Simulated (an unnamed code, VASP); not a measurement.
**Two plane-wave programs on WS2**

Contents of INCAR:

```
SYSTEM = WS2
PREC = Accurate ; ENCUT = 520
EDIFF = 1E-6 ; ISMEAR = 0
SIGMA = 0.04 ; LREAL = .False.
LASPH = .True. ; NELM = 100
ALGO = Normal ; ISIF = 2
LWAVE = .False. ; LCHARG = .False.
LDIPOL = .True. ; IDIPOL = 3
DIPOL = 0.5 0.5 0.375 ; NBANDS = 64
```

The input KPOINTS:

```
regular mesh
0
Gamma
  6 6 1
  0 0 0
```

File POSCAR:

```
WS2
1.0
    6.2489552681      0.0000000000      0.0000000000
   -3.1244776341      5.4117540093      0.0000000000
    0.0000000000      0.0000000000     24.0400000000
S W
8 4
Direct
    0.3333333333      0.1666666667      0.3096856091
    0.3333454586      0.6661974824      0.3096889387
    0.8328782059      0.1657240608      0.3096857252
    0.8338216456      0.6662086991      0.3096849971
    0.3332195738      0.1671182748      0.4395330410
    0.3333477668      0.6661981099      0.4397694447
    0.8324211516      0.1651589503      0.4395334410
    0.8343876429      0.6663183778      0.4395272618
    0.1661921888      0.3330042299      0.3746325061
    0.1673042214      0.8333500415      0.3746315063
    0.6666744619      0.3328630668      0.3746335976
    0.6665400068      0.8322448276      0.3746316705
```

Input for the unnamed code:

```yaml
crystal:
  lattice:
    - [6.2489552681, 0.0, 0.0]
    - [-3.1244776341, 5.4117540093, 0.0]
    - [0.0, 0.0, 24.04]
  atoms:
    - { symbol: S, position: [0.3333333333, 0.1666666667, 0.3096856091] }
    - { symbol: S, position: [0.3333454586, 0.6661974824, 0.3096889387] }
    - { symbol: S, position: [0.8328782059, 0.1657240608, 0.3096857252] }
    - { symbol: S, position: [0.8338216456, 0.6662086991, 0.3096849971] }
    - { symbol: W, position: [0.1661921888, 0.3330042299, 0.3746325061] }
    - { symbol: W, position: [0.1673042214, 0.8333500415, 0.3746315063] }
    - { symbol: W, position: [0.6666744619, 0.3328630668, 0.3746335976] }
    - { symbol: W, position: [0.6665400068, 0.8322448276, 0.3746316705] }
    - { symbol: S, position: [0.3332195738, 0.1671182748, 0.439533041] }
    - { symbol: S, position: [0.3333477668, 0.6661981099, 0.4397694447] }
    - { symbol: S, position: [0.8324211516, 0.1651589503, 0.439533441] }
    - { symbol: S, position: [0.8343876429, 0.6663183778, 0.4395272618] }
basis:
  ecutwfc: 420
kpoints:
  mp_grid: { grid: [6, 6, 1] }
hamiltonian:
  xc: lda
  pseudopotentials: { kind: paw, paw: { folder: soft_1 } }
scf:
  occupations: { method: gaussian, width: 0.04 }
  n_extra_bands: 10
  max_iter: 160
output:
  forces: true
  eigenvalues: true
  write_density: true
  write_potential: true
  elf: true
  volumetric_format: npy
efield:
  axis: 3
  dipole_correction: true
```

Alike in both runs: task single point; functional LDA; k mesh 6 × 6 × 1; occupations gaussian, width 0.04 eV; no spin polarisation.

|  | VASP | unnamed code |
| --- | --- | --- |
| version | VASP 6.6.1 | unnamed code |
| potentials or method | VASP PAW LDA potentials, release 64 (S, W_sv), cutoff 520 eV | scalar-relativistic, plane waves, PAW |
| valence electrons in the cell | 104 | 104 |

|  | VASP | unnamed code | unnamed code less VASP |
| --- | --- | --- | --- |
| gap on the k mesh at the Fermi level (eV) | 2.00 | 1.99 | -0.010 |
| least direct gap on the mesh (eV) | 2.00 | 1.99 | -0.010 |
| rms of the force components (eV/Å) | 0.025 | 0.018 | -0.0065 |

The unnamed code warns that its potentials were made for another functional, while VASP's fit it. LDA's correlation is that of Perdew and Zunger in VASP and of Perdew and Wang (1992) in the unnamed code. The unnamed code's warnings: structure snapped to symmetry, xc potential rough in thin density.

Spin-orbit coupling is off throughout.

Run times:

- unnamed code: 7.1 s of wall time on 4 threads of an Intel Xeon 6975P-C (Granite Rapids), started by `dft run input.yaml --threads 4 --pin off --max-ram 11264MiB --backend cpu --events-out ev --progress --plain --runs-dir out`.

Each run was timed once on a host shared with other jobs, which can slow it. A time includes anything else that the run computed. The unnamed code was a development build.
